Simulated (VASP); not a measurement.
Set up this calculation in VASP 6.6.1, as the native input.

```yaml
Task: relaxation of cell and atoms
Functional: LDA
Potentials_or_basis: VASP PAW LDA potentials, release 64 (W_sv)
Cutoff: 500 eV
k_mesh: 18 × 18 × 18
Occupations: gaussian, width 0.1 eV
Spin: no spin polarisation
Dipole_correction: no
Further_INCAR_settings: ALGO = Normal; EDIFF = 1e-07; IBRION = 2; EDIFFG = -0.002; NSW = 100; ISIF = 3
```

The structure of W lies in POSCAR:

```
W
1.0
    0.0000000000      1.9958246225      1.9958246225
    1.9958246225      0.0000000000      1.9958246225
    1.9958246225      1.9958246225      0.0000000000
W
1
Direct
    0.0000000000      0.0000000000      0.0000000000
```

This isn't the form of W at room conditions, which is bcc.

The input as run:

INCAR

```
PREC = Accurate
ENCUT = 500
EDIFF = 1E-7
ISMEAR = 0
SIGMA = 0.1
LREAL = False
LASPH = True
NELM = 120
ALGO = Normal
ISIF = 3
LWAVE = False
LCHARG = False
IBRION = 2
NSW = 100
EDIFFG = -0.002
GGA_COMPAT = False
NELMIN = 4
```

KPOINTS

```
Automatic mesh
0
Gamma
  18 18 18
```

Potentials or basis: VASP PAW LDA potentials, release 64 (W_sv).

The run is started by

```bash
$ cat potpaw_LDA.64/W_sv/POTCAR > POTCAR
$ mpirun -np 1 vasp_std > vasp.out
```

Results of the run:

| Property | Result |
| --- | --- |
| Relaxed volume | 15.76 Å³/atom |
| Relaxed cell | a = 2.814 Å, b = 2.814 Å, c = 2.814 Å, α = 60.00°, β = 60.00°, γ = 60.00° |
| Space group after relaxing (to 0.1 Å) | Fm-3m (No. 225) |
| Energy gained by relaxing | 1.1 meV/atom |
| Ionic steps | 4 |
| Pressure after relaxing | 0.0 GPa |
| Band gap on the k mesh | zero (bands 7 and 8 overlap by 4.07 eV) |

Caveat: spin-orbit coupling is left out, which moves the levels of the heavy elements.

It took 52 s on 1 thread of Intel Xeon 8481C, with other jobs on the host, peak memory 0.17 GiB.
